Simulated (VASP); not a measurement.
Input of a VASP 6.6.1 run:

Contents of INCAR:

```
PREC = Accurate
ENCUT = 500
EDIFF = 1E-6
ISMEAR = 0
SIGMA = 0.1
LREAL = False
LASPH = True
NELM = 120
ALGO = Normal
ISIF = 2
LWAVE = False
LCHARG = False
GGA = PE
NBANDS = 21
GGA_COMPAT = False
```

The input KPOINTS:

```
regular mesh
0
Gamma
  12 12 12
```

The input POSCAR:

```
Sn
1.0
    0.0000000000      3.3494916560      3.3494916560
    3.3494916560      0.0000000000      3.3494916560
    3.3494916560      3.3494916560      0.0000000000
Sn
2
Direct
    0.5000000000      0.5000000000      0.5000000000
    0.7500000000      0.7500000000      0.7500000000
```

Potentials or basis: VASP PAW PBE potentials, release 64 (Sn_d).

Launch:

```console
$ cat potpaw_PBE.64/Sn_d/POTCAR > POTCAR
$ mpirun -np 1 vasp_std > vasp.out
```

(1) What does it give for the pressure?

(2) What does it give for the band gap on the k mesh?

Results:

(1) -0.7 GPa.

(2) zero (bands 14 and 15 overlap by 0.26 eV).

Caveat: spin-orbit coupling is left out, which moves the levels of the heavy elements.

The PBE single point behind this (2 atoms in its input) needed 2.3 min of wall time on one MPI rank of Intel Xeon 8259CL. The host was shared, so the time is rough.
